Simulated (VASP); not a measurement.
# TiAl (Pm-3m) in VASP: vibrations by perturbation theory with PBEsol

Aim: the vibrations by perturbation theory of TiAl with PBEsol.

Program: VASP 6.6.1. These are calculated values, not measurements. Logs are shortened: lines on timing, memory, paths and dates and some standing lists are left out, and cuts for length are marked.

### Step 1. The cell of the first run

It takes space group Pm-3m (No. 221, cubic). The conventional cell has a = 3.018 Å, b = 3.018 Å, c = 3.018 Å, α = 90.00°, β = 90.00°, γ = 90.00°. Ti (site symmetry m-3m) has 8 Al at 2.61 Å and 6 Ti at 3.02 Å within 3.4 Å. Al (site symmetry m-3m) has 8 Ti at 2.61 Å and 6 Al at 3.02 Å within 3.4 Å.

### Step 2. Vibrations by perturbation theory, PBEsol

File INCAR:

```
PREC     = Accurate       # precision mode
ENCUT    = 500            # plane-wave cutoff, eV
EDIFF    = 1E-8           # SCF threshold, eV
ISMEAR   = 1              # smearing method
SIGMA    = 0.1            # smearing width, eV
LREAL    = F              # projectors in reciprocal space
LASPH    = T              # aspherical terms in the spheres
NELM     = 120            # most SCF steps
ALGO     = Normal         # electronic algorithm
ISIF     = 2              # what is computed and relaxed
LWAVE    = F              # write WAVECAR
LCHARG   = T              # write CHGCAR
GGA      = PS             # functional
NBANDS   = 14             # bands
IBRION   = 8              # ionic algorithm
NSW      = 1              # ionic steps
GGA_COMPAT= F
```

File KPOINTS:

```
Automatic mesh
0
Gamma
  10 10 10
```

File POSCAR:

```
TiAl
1.0
    3.0180000000      0.0000000000      0.0000000000
    0.0000000000      3.0180000000      0.0000000000
    0.0000000000      0.0000000000      3.0180000000
Ti Al
1 1
Direct
    0.5000000000      0.5000000000      0.5000000000
    0.0000000000      0.0000000000      0.0000000000
```

Potentials or basis: VASP PAW PBE potentials, release 64 (Ti_sv, Al).

Started as:

```sh
cat potpaw_PBE.64/Ti_sv/POTCAR potpaw_PBE.64/Al/POTCAR > POTCAR
mpirun -np 1 vasp_std > vasp.out
```

OUTCAR:

```text
PREC = Accurate
   ENCUT = 500
   EDIFF = 1E-8
   ISMEAR = 1
   LREAL = F
   LASPH = T
   NELM = 120
   ISIF = 2
   GGA = PS
   IBRION = 8
   NSW = 1

 ion  position               nearest neighbor table
   1  0.500  0.500  0.500-   2 2.61   2 2.61   2 2.61   2 2.61   2 2.61   2 2.61   2 2.61   2 2.61

   2  0.000  0.000  0.000-   1 2.61   1 2.61   1 2.61   1 2.61   1 2.61   1 2.61   1 2.61   1 2.61

  LATTYP: Found a simple cubic cell.
 ALAT       =     3.0180000000

  Lattice vectors:

 A1 = (   3.0180000000,   0.0000000000,   0.0000000000)
 A2 = (   0.0000000000,   3.0180000000,   0.0000000000)
 A3 = (   0.0000000000,   0.0000000000,   3.0180000000)

Analysis of symmetry for initial positions (statically):
=====================================================================
 Subroutine PRICEL returns:
 Original cell was already a primitive cell.

 Routine SETGRP: Setting up the symmetry group for a
 simple cubic supercell.

 Subroutine GETGRP returns: Found 48 space group operations
 (whereof 48 operations were pure point group operations)
 out of a pool of 48 trial point group operations.

The static configuration has the point symmetry O_h .

Analysis of symmetry for dynamics (positions and initial velocities):
=====================================================================
 Subroutine PRICEL returns:
 Original cell was already a primitive cell.

 Routine SETGRP: Setting up the symmetry group for a
 simple cubic supercell.

 Subroutine GETGRP returns: Found 48 space group operations
 (whereof 48 operations were pure point group operations)
 out of a pool of 48 trial point group operations.

The dynamic configuration has the point symmetry O_h .

 Subroutine INISYM returns: Found 48 space group operations
 (whereof 48 operations are pure point group operations),
 and found     1 'primitive' translations

----------------------------------------------------------------------------------------

                                     Primitive cell

  volume of cell :      27.4889

  direct lattice vectors                    reciprocal lattice vectors
     3.018000000  0.000000000  0.000000000     0.331345262  0.000000000  0.000000000
     0.000000000  3.018000000  0.000000000     0.000000000  0.331345262  0.000000000
     0.000000000  0.000000000  3.018000000     0.000000000  0.000000000  0.331345262

  length of vectors
     3.018000000  3.018000000  3.018000000     0.331345262  0.331345262  0.331345262

  position of ions in fractional coordinates (direct lattice)
     0.500000000  0.500000000  0.500000000
     0.000000000  0.000000000  0.000000000

  ion indices of the primitive-cell ions
   primitive index   ion index
                 1           1
                 2           2

----------------------------------------------------------------------------------------

 KPOINTS: Automatic mesh

Automatic generation of k-mesh.
 Grid dimensions read from file:
 generate k-points for:   10   10   10

 Generating k-lattice:

  Cartesian coordinates                     Fractional coordinates (reciprocal lattice)
     0.033134526  0.000000000  0.000000000     0.100000000  0.000000000  0.000000000
     0.000000000  0.033134526  0.000000000     0.000000000  0.100000000  0.000000000
     0.000000000  0.000000000  0.033134526     0.000000000  0.000000000  0.100000000

  Length of vectors
     0.033134526  0.033134526  0.033134526

  Shift w.r.t. Gamma in fractional coordinates (k-lattice)
     0.000000000  0.000000000  0.000000000
[... 85 lines left out ...]
  volume of cell :       27.49
 maximum number of plane-waves:       739
 NGX is ok and might be reduce to    24

--------------------------------------- Ionic step        1  -------------------------------------------

 number of electron      14.9999999 magnetization

 Free energy of the ion-electron system (eV)
  ---------------------------------------------------
  ext. energy  EPLUGINS =         0.00000000
  ---------------------------------------------------
  free energy    TOTEN  =       -12.73876818 eV

  energy without entropy =      -12.73734810  energy(sigma->0) =      -12.73829482

 E-fermi :  10.4200     XC(G=0): -11.8856

 val. band max:       10.3992249954   @ k =   0.4000   0.2000   0.2000
 cond. band min:      10.4456484781   @ k =   0.3000   0.3000   0.1000
 fundamental gap:      0.0464234827
 Fermi energy:        10.4200183173

 k-point     1 :       0.0000    0.0000    0.0000
  band No.  band energies     occupation
      1     -45.9171      2.00000
      2     -22.2002      2.00000
      3     -22.2002      2.00000
      4     -22.2002      2.00000
      5       0.4780      2.00000
      6       8.5766      2.00000
      7       8.5766      2.00000
      8      12.5878      0.00000
      9      12.5878      0.00000
     10      12.5878      0.00000
     11      15.6685      0.00000
     12      15.6685      0.00000
     13      15.6685      0.00000
     14      20.2050      0.00000
[... 377 lines left out ...]
      1     -45.8913      2.00000
      2     -22.3954      2.00000
      3     -22.2095      2.00000
      4     -22.2064      2.00000
      5       2.3591      2.00000
      6       7.4660      2.00000
      7       9.1846      2.00000
      8      10.8247     -0.00000
      9      10.9717     -0.00000
     10      12.2841     -0.00000
     11      14.1217      0.00000
     12      17.2428      0.00000
     13      17.6321      0.00000
     14      19.8040      0.00000

 [... further k-points ...]

------------------------ aborting loop because EDIFF is reached ----------------------------------------

  FORCE on cell =-STRESS in cart. coord.  units (eV):
  Direction    XX          YY          ZZ          XY          YZ          ZX
  --------------------------------------------------------------------------------------
  -------------------------------------------------------------------------------------
  Total        3.5323980      3.5323980      3.5323980      0.0000000      0.0000000     -0.0000000
  in kB      205.8839568    205.8839568    205.8839568      0.0000000      0.0000000     -0.0000000
  external PRESSURE =     205.8839568 kB  Pullay stress =       0.0000000 kB

 VOLUME and BASIS-vectors are now :
 -----------------------------------------------------------------------------
  energy-cutoff  :      500.00
  volume of cell :       27.49
      direct lattice vectors                 reciprocal lattice vectors
     3.018000000  0.000000000  0.000000000     0.331345262  0.000000000  0.000000000
     0.000000000  3.018000000  0.000000000     0.000000000  0.331345262  0.000000000
     0.000000000  0.000000000  3.018000000     0.000000000  0.000000000  0.331345262

 POSITION                                       TOTAL-FORCE (eV/Angst)
 -----------------------------------------------------------------------------------
      1.50900      1.50900      1.50900         0.000000      0.000000      0.000000
      0.00000      0.00000      0.00000         0.000000      0.000000      0.000000
 -----------------------------------------------------------------------------------
    total drift:                                0.000000     -0.000000     -0.000000

  FREE ENERGIE OF THE ION-ELECTRON SYSTEM (eV)
  ---------------------------------------------------
  free  energy   TOTEN  =       -12.7387681827 eV

  energy  without entropy=      -12.7373480996  energy(sigma->0) =      -12.73829482

[... ionic steps 2 to 3 ...]

--------------------------------------- Ionic step        4  -------------------------------------------

------------------------ aborting loop because EDIFF is reached ----------------------------------------

[... ionic steps 5 to 6 ...]

--------------------------------------- Ionic step        7  -------------------------------------------

 Free energy of the ion-electron system (eV)
  ---------------------------------------------------
  ---------------------------------------------------
  free energy    TOTEN  =        -0.00621743 eV

  energy without entropy =       -0.00621743

------------------------ aborting loop because EDIFF is reached ----------------------------------------

 INTERNAL STRAIN TENSOR  FOR ION    2  DIRECTION 1   (eV/Angst):
 -----------------------------------------------------------------------------
    -0.05588  0.00000  0.00000
     0.00000  0.03077 -0.00000
    -0.00000 -0.00000  0.03077

 INTERNAL STRAIN TENSOR FOR ION    2 for displacements in x,y,z  (eV/Angst):
          X           Y           Z          XY          YZ          ZX
  --------------------------------------------------------------------------------
  x     0.00000     0.00000     0.00000     0.00000     0.00000     0.00000
  y     0.00000     0.00000     0.00000     0.00000     0.00000     0.00000
  z     0.00000     0.00000     0.00000     0.00000     0.00000     0.00000

 SECOND DERIVATIVES (NOT SYMMETRIZED)
 ------------------------------------
               1X          1Y          1Z          2X          2Y          2Z
  1X    -9.772603    0.000000   -0.000000    9.772603   -0.000000    0.000000
  1Y     0.000000   -9.772603    0.000000   -0.000000    9.772603   -0.000000
  1Z     0.000000    0.000000   -9.772603   -0.000000   -0.000000    9.772603
  2X     9.771790    0.000000   -0.000000   -9.771790   -0.000000    0.000000
  2Y    -0.000000    9.771790    0.000000    0.000000   -9.771790   -0.000000
  2Z     0.000000    0.000000    9.771790   -0.000000   -0.000000   -9.771790

 Eigenvectors and eigenvalues of the dynamical matrix
 ----------------------------------------------------

   1 f  =   11.764298 THz    73.917265 2PiTHz  392.414746 cm-1    48.653206 meV
             X         Y         Z           dx          dy          dz
      1.509000  1.509000  1.509000     0.600361   -0.000000   -0.000000
      0.000000  0.000000  0.000000    -0.799729    0.000000    0.000000
[... 21 lines left out ...]
   6 f/i=    0.000235 THz     0.001476 2PiTHz    0.007834 cm-1     0.000971 meV
             X         Y         Z           dx          dy          dz
      1.509000  1.509000  1.509000    -0.000000    0.000000   -0.799729
      0.000000  0.000000  0.000000     0.000000    0.000000   -0.600361

--------------------------------------------------------------------------------------------------------

 ELASTIC MODULI CONTR FROM IONIC RELAXATION (kBar)
 Direction    XX          YY          ZZ          XY          YZ          ZX
 --------------------------------------------------------------------------------
 XX           0.0000      0.0000      0.0000      0.0000      0.0000      0.0000
 YY           0.0000      0.0000      0.0000      0.0000      0.0000      0.0000
 ZZ           0.0000      0.0000      0.0000      0.0000      0.0000      0.0000
 XY           0.0000      0.0000      0.0000      0.0000      0.0000      0.0000
 YZ           0.0000      0.0000      0.0000      0.0000      0.0000      0.0000
 ZX           0.0000      0.0000      0.0000      0.0000      0.0000      0.0000
 --------------------------------------------------------------------------------
```

Run time: 3.1 min. Hardware: 1 thread of Intel Xeon 8481C, shared host; peak memory 0.24 GiB.

What came out:

```
Highest phonon frequency at Γ : 392 cm⁻¹
```

Phonon frequencies in cm⁻¹ (negative: imaginary):
| q point | frequencies |
| --- | --- |
| (0.000, 0.000, 0.000) | 0 0 0 392 392 392 |

Caveat: the cell stands under pressure or tension, which shifts response properties; the PAW data sets were made with another functional, which shifts forces and pressure a little.
